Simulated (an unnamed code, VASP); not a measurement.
## MnO2 in VASP and in the unnamed code

Contents of INCAR:

```
PREC = Accurate
ENCUT = 700
EDIFF = 1E-6
ISMEAR = -1
SIGMA = 0.1
LREAL = False
LASPH = True
NELM = 200
ALGO = Normal
ISIF = 2
LWAVE = False
LCHARG = False
ISPIN = 2
MAGMOM = 4 0 0
LORBIT = 11
LMAXMIX = 4
LDAU = True
LDAUTYPE = 1
LDAUL = 2 -1
LDAUU = 6.9 0
LDAUJ = 0.9 0
LDAUPRINT = 1
GGA = PS
NBANDS = 24
GGA_COMPAT = False
```

The input KPOINTS:

```
regular mesh
0
Gamma
  12 12 12
```

File POSCAR:

```
MnO2
1.0
    1.4745450467      0.8513286372      4.7319018542
   -1.4745450467      0.8513286372      4.7319018542
    0.0000000000     -1.7026572744      4.7319018542
Mn O
1 2
Direct
    0.0000000000      0.0000000000      0.0000000000
    0.2643640000      0.2643640000      0.2643640000
    0.7356360000      0.7356360000      0.7356360000
```

Input for the unnamed code:

```yaml
crystal:
  lattice:
    - [1.4745450467219159, 0.8513286371776742, 4.7319018542041364]
    - [-1.4745450467219159, 0.8513286371776742, 4.7319018542041364]
    - [0.0, -1.7026572743553483, 4.7319018542041364]
  atoms:
    - { symbol: Mn, position: [0.0, 0.0, 0.0], spin: 4.0 }
    - { symbol: O, position: [0.264364, 0.264364, 0.264364] }
    - { symbol: O, position: [0.735636, 0.735636, 0.735636] }
basis:
  ecutwfc: 510.0
kpoints:
  mp_grid:
    grid: [12, 12, 12]
hamiltonian:
  xc: pbesol
  hubbard:
    - { species: Mn, l: d, u: 6.9, j: 0.9 }
magnetization:
  spin_polarized: true
scf:
  convergence:
    dr2_threshold: 1.0e-09
  occupations:
    method: fermi_dirac
output:
  stress: true
```

Alike in both runs: task single point; functional PBEsol; k mesh 12 × 12 × 12; collinear spin; Hubbard terms Mn d U = 6.9 eV, J = 0.9 eV.

```csv
,VASP,unnamed code
version,VASP 6.6.1,unnamed code
potentials or method,"VASP PAW PBE potentials, release 64 (Mn_sv, O), cutoff 700 eV","plane waves, PAW"
occupations,"fermi-dirac, width 0.1 eV",fermi-dirac
valence electrons in the cell,27,27
```

```csv
,VASP,unnamed code,unnamed code less VASP
pressure (GPa),-11.7,-7.7,+4.07
"traceless stress, the component that is largest in VASP (GPa)",2.73,0.78,-1.950
net moment per atom (μB),1.00,1.00,0.000
size of the moment on the site where the two differ most (μB),3.26,3.07,-0.192
```

VASP's potentials were made for PBE, not for PBEsol. Site moments also hang on the region over which each program counts them. The programs project onto different local orbitals, so the same U acts differently, and such runs can settle in different states. The unnamed code's warnings: stress scf threshold loose.
